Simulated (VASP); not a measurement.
# Co (Cmcm) in VASP: further runs

Co is run at these levels: PBEsol; tasks: single point.

Everything below comes from runs of VASP 6.6.1. Logs are shortened: lines on timing, memory, paths and dates and some standing lists are left out, and cuts for length are marked.

## Step 1: The cell of the first run

It takes space group Cmcm (No. 63, orthorhombic). The conventional cell has a = 2.380 Å, b = 7.299 Å, c = 2.399 Å, α = 90.00°, β = 90.00°, γ = 90.00°. Co (site symmetry m2m) has 10 Co at 2.32 to 2.40 Å within 3.1 Å.

## Step 2: Single point, PBEsol (10.42 Å³/atom)

Contents of INCAR:

```
SYSTEM = Co
  ALGO = Normal
  EDIFF = 1E-6
  ENCUT = 520
  GGA = PS
  ISIF = 2
  ISMEAR = -1
  LASPH = .True.
  LCHARG = .False.
  LREAL = .False.
  LWAVE = .False.
  NBANDS = 16
  NELM = 80
  PREC = Accurate
  SIGMA = 0.1
```

Contents of KPOINTS:

```
k-points
0
Gamma
  21 21 15
  0 0 0
```

Contents of POSCAR:

```
Co
1.0
   -2.7589277276      2.4019335274      1.1628799391
    2.4019335274     -2.7589277276      1.1628799391
    2.0148894965      2.0148894965     -1.8167154707
Co
2
Direct
    0.9889355944      0.0110644056      1.0000000000
    0.7610644056      0.2389355944      0.5000000000
```

Potentials or basis: VASP PAW PBE potentials, release 64 (Co).

Started as:

```bash
> cat potpaw_PBE.64/Co/POTCAR > POTCAR
> mpirun -np 1 vasp_std > vasp.out
```

OUTCAR:

```text
SYSTEM = Co
   EDIFF = 1E-6
   ENCUT = 520
   GGA = PS
   ISIF = 2
   ISMEAR = -1
   LASPH = .True.
   LREAL = .False.
   NELM = 80
   PREC = Accurate

 ion  position               nearest neighbor table
   1  0.989  0.011  0.000-   2 2.32   2 2.32   2 2.37   2 2.37   2 2.37   2 2.37
   2  0.761  0.239  0.500-   1 2.32   1 2.32   1 2.37   1 2.37   1 2.37   1 2.37

  Warning from LATTYP: Got some problem with cell dimensions!
  Tried to take original basis but could not verify dimensions!
  LATTYP: Found a base centered monoclinic cell.
 ALAT       =     2.3799262024
 B/A-ratio  =     3.0667169314
 C/A-ratio  =     1.0081159282
 COS(beta)  =    -0.0000345093

  Lattice vectors:

 A1 = (   2.7589277276,  -2.4019335274,  -1.1628799391)
 A2 = (  -2.4019335274,   2.7589277276,  -1.1628799391)
 A3 = (   1.6578952963,   1.6578952963,   0.5090444075)

Analysis of symmetry for initial positions (statically):
=====================================================================
 Subroutine PRICEL returns:
 Original cell was already a primitive cell.

 Routine SETGRP: Setting up the symmetry group for a
 base centered monoclinic supercell.

 Subroutine GETGRP returns: Found  4 space group operations
 (whereof  2 operations were pure point group operations)
 out of a pool of  4 trial point group operations.

The static configuration has the point symmetry C_2 .
 The point group associated with its full space group is C_2h.

Analysis of symmetry for dynamics (positions and initial velocities):
=====================================================================
 Subroutine PRICEL returns:
 Original cell was already a primitive cell.

 Routine SETGRP: Setting up the symmetry group for a
 base centered monoclinic supercell.

 Subroutine GETGRP returns: Found  4 space group operations
 (whereof  2 operations were pure point group operations)
 out of a pool of  4 trial point group operations.

The dynamic configuration has the point symmetry C_2 .
 The point group associated with its full space group is C_2h.

 Subroutine INISYM returns: Found  4 space group operations
 (whereof  2 operations are pure point group operations),
 and found     1 'primitive' translations

----------------------------------------------------------------------------------------

                                     Primitive cell

  volume of cell :      20.8375

  direct lattice vectors                    reciprocal lattice vectors
    -2.758927728  2.401933527  1.162879939     0.128092049  0.321858157  0.499032434
     2.401933527 -2.758927728  1.162879939     0.321858157  0.128092049  0.499032434
     2.014889496  2.014889496 -1.816715471     0.288013218  0.288013218  0.088417596

  length of vectors
     3.838392454  3.838392454  3.379351190     0.607481372  0.607481372  0.416798390

  position of ions in fractional coordinates (direct lattice)
     0.988935594  0.011064406  1.000000000
     0.761064406  0.238935594  0.500000000

  ion indices of the primitive-cell ions
   primitive index   ion index
                 1           1
                 2           2

----------------------------------------------------------------------------------------

 KPOINTS: k-points

Automatic generation of k-mesh.
 Grid dimensions read from file:
 generate k-points for:   21   21   15

 Generating k-lattice:

  Cartesian coordinates                     Fractional coordinates (reciprocal lattice)
     0.006099621  0.015326579  0.023763449     0.047619048 -0.000000000  0.000000000
     0.015326579  0.006099621  0.023763449    -0.000000000  0.047619048  0.000000000
     0.019200881  0.019200881  0.005894506     0.000000000  0.000000000  0.066666667

  Length of vectors
     0.028927684  0.028927684  0.027786559

  Shift w.r.t. Gamma in fractional coordinates (k-lattice)
     0.000000000  0.000000000  0.000000000

 Subroutine IBZKPT returns following result:
 ===========================================

 Found   1738 irreducible k-points:

 Following reciprocal coordinates:
            Coordinates               Weight
  0.000000  0.000000  0.000000      1.000000
  0.047619  0.000000  0.000000      4.000000
  0.095238  0.000000  0.000000      4.000000
  0.142857 -0.000000  0.000000      4.000000
  0.190476  0.000000  0.000000      4.000000
  0.238095  0.000000  0.000000      4.000000
[... 16 lines left out ...]
 -0.428571  0.047619 -0.000000      4.000000
 -0.380952  0.047619  0.000000      4.000000
 [... further k-points ...]
   k-points           NKPTS =   1738   k-points in BZ     NKDIM =   1738   number of bands    NBANDS=     16
   number of dos      NEDOS =    301   number of ions     NIONS =      2
   total plane-waves  NPLWV =  25200
   dimension x,y,z NGX =    30 NGY =   30 NGZ =   28
   dimension x,y,z NGXF=    60 NGYF=   60 NGZF=   56
   ions per type =               2
   NGX,Y,Z   is equivalent  to a cutoff of  12.99, 12.99, 13.77 a.u.
   NGXF,Y,Z  is equivalent  to a cutoff of  25.99, 25.99, 27.55 a.u.
 SYSTEM =  Co
   PREC   = accura    normal or accurate (medium, high low for compatibility)
   ISTART =      0    job   : 0-new  1-cont  2-samecut
   ICHARG =      2    charge: 1-file 2-atom 10-const
   ISPIN  =      1    spin polarized calculation?
   LNONCOLLINEAR =      F non collinear calculations
   LSORBIT =      F    spin-orbit coupling
   LASPH  =      T    aspherical Exc in radial PAW
   ENCUT  =  520.0 eV  38.22 Ry    6.18 a.u.   7.14  7.14  6.28*2*pi/ulx,y,z
   NELM   =     80;   NELMIN=  2; NELMDL= -5     # of ELM steps
   EDIFF  = 0.1E-05   stopping-criterion for ELM
   LREAL  =      F    real-space projection
   EDIFFG = 0.1E-04   stopping-criterion for IOM
   NSW    =      0    number of steps for IOM
   IBRION =     -1    ionic relax: 0-MD 1-quasi-New 2-CG
   NFREE  =      0    steps in history (QN), initial steepest desc. (CG)
   ISIF   =      2    stress and relaxation
   ISYM   =      2    0-nonsym 1-usesym 2-fastsym
   POTIM  = 0.5000    time-step for ionic-motion
   TEBEG  =    0.0;   TEEND  =   0.0 temperature during run
   PSTRESS=    0.0 pullay stress
   NELECT =      18.0000    total number of electrons
   NUPDOWN=      -1.0000    fix difference up-down
   EMIN   =  10.00;   EMAX   =-10.00  energy-range for DOS
   EFERMI =   0.00;   METHOD = LEGACY
   ISMEAR =    -1;   SIGMA  =   0.10  broadening in eV -4-tet -1-fermi 0-gaus
   EFERMI_NEDOS =   21; number of points for ismear=-14 and -15
   IALGO  =     38    algorithm
   IMIX   =      4    mixing-type and parameters
     AMIX     =   0.40;   BMIX     =  1.00
     AMIX_MAG =   1.60;   BMIX_MAG =  1.00
  volume/ion in A,a.u.               =      10.42        70.31
  Fermi-wavevector in a.u.,A,eV,Ry     =   1.559136  2.946341 33.074489  2.430906
  Thomas-Fermi vector in A             =   2.662539
   LORBIT       =      0    0 simple, 1 ext, 2 COOP (PROOUT), +10 PAW based schemes
   GGA     = PS    functional components
   LHFCALC =     F    Hartree Fock is set to
   AEXX    =    0.0000 exact exchange contribution
   IVDW    =     0    specifies the selected vdW correction
   LEPSILON=     F    determine dielectric tensor
   LRPA    =     F    only Hartree local field effects (RPA)
 non-spin polarized calculation
  energy-cutoff  :      520.00
  volume of cell :       20.84
 maximum number of plane-waves:       577
 NGX is ok and might be reduce to    30
   NGX = 15   NGY = 15   NGZ = 13

 number of electron      17.9999999 magnetization

 Free energy of the ion-electron system (eV)
  ---------------------------------------------------
  ext. energy  EPLUGINS =         0.00000000
  ---------------------------------------------------
  free energy    TOTEN  =       -14.75078468 eV

  energy without entropy =      -14.60558210  energy(sigma->0) =      -14.67818339

 E-fermi :  10.5937     XC(G=0): -13.7884

 val. band max:       10.5936942277   @ k =   0.3333   0.1905   0.1333
 cond. band min:      10.5942363497   @ k =   0.2857   0.2857   0.4000
 fundamental gap:      0.0005421220
 Fermi energy:        10.5937194924

 k-point     1 :       0.0000    0.0000    0.0000
  band No.  band energies     occupation
      1       1.5091      2.00000
      2       5.6789      2.00000
      3       6.8516      2.00000
      4       7.8067      2.00000
      5       8.4173      2.00000
      6       9.3546      1.99999
[... 8 lines left out ...]
     15      31.5331      0.00000
     16      32.3344      0.00000

 k-point     2 :       0.0476    0.0000    0.0000
  band No.  band energies     occupation
      1       1.6469      2.00000
      2       5.7549      2.00000
      3       6.8923      2.00000
      4       7.8458      2.00000
      5       8.4145      2.00000
      6       9.3356      1.99999
[... 8 lines left out ...]
     15      30.4521      0.00000
     16      31.1571      0.00000

 k-point     3 :       0.0952    0.0000    0.0000
  band No.  band energies     occupation
      1       2.0535      2.00000
      2       5.9722      2.00000
      3       7.0065      2.00000
      4       7.9600      2.00000
      5       8.4067      2.00000
      6       9.0629      2.00000
[... 8 lines left out ...]
     15      28.6617      0.00000
     16      29.7221      0.00000

 k-point     4 :       0.1429   -0.0000    0.0000
  band No.  band energies     occupation
      1       2.7056      2.00000
      2       6.2988      2.00000
      3       7.1643      2.00000
      4       8.1277      2.00000
      5       8.3943      2.00000
      6       8.5150      2.00000
[... 8 lines left out ...]
     15      26.9334      0.00000
     16      28.4482      0.00000
[... 324 lines left out ...]
 k-point    22 :      -0.4762    0.0476    0.0000
  band No.  band energies     occupation
      1       6.1595      2.00000
      2       6.2506      2.00000
      3       6.7160      2.00000
      4       6.9678      2.00000
      5       9.1217      2.00000
      6       9.2775      2.00000
[... 8 lines left out ...]
     15      23.6070      0.00000
     16      23.9342      0.00000

 k-point    23 :      -0.4286    0.0476   -0.0000
  band No.  band energies     occupation
      1       6.1791      2.00000
      2       6.4988      2.00000
      3       6.7299      2.00000
      4       7.1381      2.00000
      5       8.9899      2.00000
      6       9.1695      2.00000
[... 8 lines left out ...]
     15      24.1586      0.00000
     16      25.7069      0.00000

 k-point    24 :      -0.3810    0.0476    0.0000
  band No.  band energies     occupation
      1       6.0065      2.00000
      2       6.7861      2.00000
      3       6.8258      2.00000
      4       7.3396      2.00000
      5       8.7756      2.00000
      6       8.9904      2.00000
[... 8 lines left out ...]
     15      24.7571      0.00000
     16      26.8841      0.00000

 [... further k-points ...]

------------------------ aborting loop because EDIFF is reached ----------------------------------------

  FORCE on cell =-STRESS in cart. coord.  units (eV):
  Direction    XX          YY          ZZ          XY          YZ          ZX
  --------------------------------------------------------------------------------------
  -------------------------------------------------------------------------------------
  Total       -0.1196317     -0.1196317     -0.1368011      0.0111782      0.0041425      0.0041425
  in kB       -9.1984009     -9.1984009    -10.5185405      0.8594827      0.3185151      0.3185130
  external PRESSURE =      -9.6384474 kB  Pullay stress =       0.0000000 kB

 VOLUME and BASIS-vectors are now :
 -----------------------------------------------------------------------------
  energy-cutoff  :      520.00
  volume of cell :       20.84
      direct lattice vectors                 reciprocal lattice vectors
    -2.758927728  2.401933527  1.162879939     0.128092049  0.321858157  0.499032434
     2.401933527 -2.758927728  1.162879939     0.321858157  0.128092049  0.499032434
     2.014889496  2.014889496 -1.816715471     0.288013218  0.288013218  0.088417596

 POSITION                                       TOTAL-FORCE (eV/Angst)
 -----------------------------------------------------------------------------------
     -2.70183      2.34483      1.16288        -0.003811      0.003811      0.000000
     -0.51837      2.17626      0.25452         0.003811     -0.003811     -0.000000
 -----------------------------------------------------------------------------------
    total drift:                                0.000000      0.000000     -0.000000

  FREE ENERGIE OF THE ION-ELECTRON SYSTEM (eV)
  ---------------------------------------------------
  free  energy   TOTEN  =       -14.7507846767 eV

  energy  without entropy=      -14.6055820995  energy(sigma->0) =      -14.67818339
```

Wall time 19 min (1 thread of Oxide Virtual Turin-like, shared host); peak memory 0.56 GiB.

What came out:

```
Free energy            : -14.7508 eV
Pressure               : -1.0 GPa
Largest force          : 0.005 eV/Å
Band gap on the k mesh : zero (bands 9 and 10 overlap by 1.35 eV)
```

Forces in eV/Å, atoms in the order of the input:
```
Co  -0.004  0.004  0.000
Co   0.004 -0.004  0.000
```

Stress tensor (GPa, compression positive):
```
-0.92  0.09  0.03
 0.09 -0.92  0.03
 0.03  0.03 -1.05
```

Levels at points of the mesh, in eV from the Fermi level:
```csv
k point,band 5,band 6,band 7,band 8,band 9,band 10,band 11,band 12,band 13,band 14
"(0.00, 0.00, 0.00)",-2.18,-1.24,-1.05,-0.46,-0.14,0.21,0.73,1.84,9.13,16.67
```

Caveat: the PAW data sets were made with another functional, which shifts forces and pressure a little; the run has no spin polarisation. Spin polarisation is off, so any magnetic state and its effect on volume and gap are missing.

## Step 3: Single point, PBEsol (10.84 Å³/atom)

This run uses another cell than the first one, of 10.84 Å³/atom.

Contents of INCAR:

```
PREC = Accurate
ENCUT = 520
EDIFF = 1E-6
ISMEAR = -1
SIGMA = 0.1
LREAL = F
LASPH = T
NELM = 60
ALGO = Normal
ISIF = 2
LWAVE = F
LCHARG = F
GGA = PS
NBANDS = 16
```

Contents of KPOINTS:

```
regular mesh
0
Gamma
  21 21 15
```

Contents of POSCAR:

```
Co
1.0
   -2.7952335717      2.4335415406      1.1781827458
    2.4335415406     -2.7952335717      1.1781827458
    2.0414042411      2.0414042411     -1.8406223632
Co
2
Direct
    0.9889355944      0.0110644056      1.0000000000
    0.7610644056      0.2389355944      0.5000000000
```

Potentials or basis: VASP PAW PBE potentials, release 64 (Co).

Started as:

```bash
> cat potpaw_PBE.64/Co/POTCAR > POTCAR
> mpirun -np 1 vasp_std > vasp.out
```

Wall time 22 min (1 thread of Oxide Virtual Turin-like, shared host); peak memory 0.57 GiB.

It converged, with:

- Free energy: -14.7212 eV
- Pressure: -10.0 GPa
- Largest force: 0.088 eV/Å
- Band gap on the k mesh: zero (bands 9 and 10 overlap by 1.27 eV)

Forces on the atoms (eV/Å):
```
Co   0.062 -0.062  0.000
Co  -0.062  0.062  0.000
```

Stress tensor (GPa, compression positive):
```
-10.31   0.15  -0.14
  0.15 -10.31  -0.14
 -0.14  -0.14  -9.33
```

Levels at points of the mesh, in eV from the Fermi level:
```csv
k point,band 6,band 7,band 8,band 9,band 10,band 11,band 12,band 13
"(0.00, 0.00, 0.00)",-1.17,-0.99,-0.43,-0.13,0.20,0.68,1.82,8.78
```

Caveat: the cell stands under tension; the PAW data sets were made with another functional, which shifts forces and pressure a little; the run has no spin polarisation.
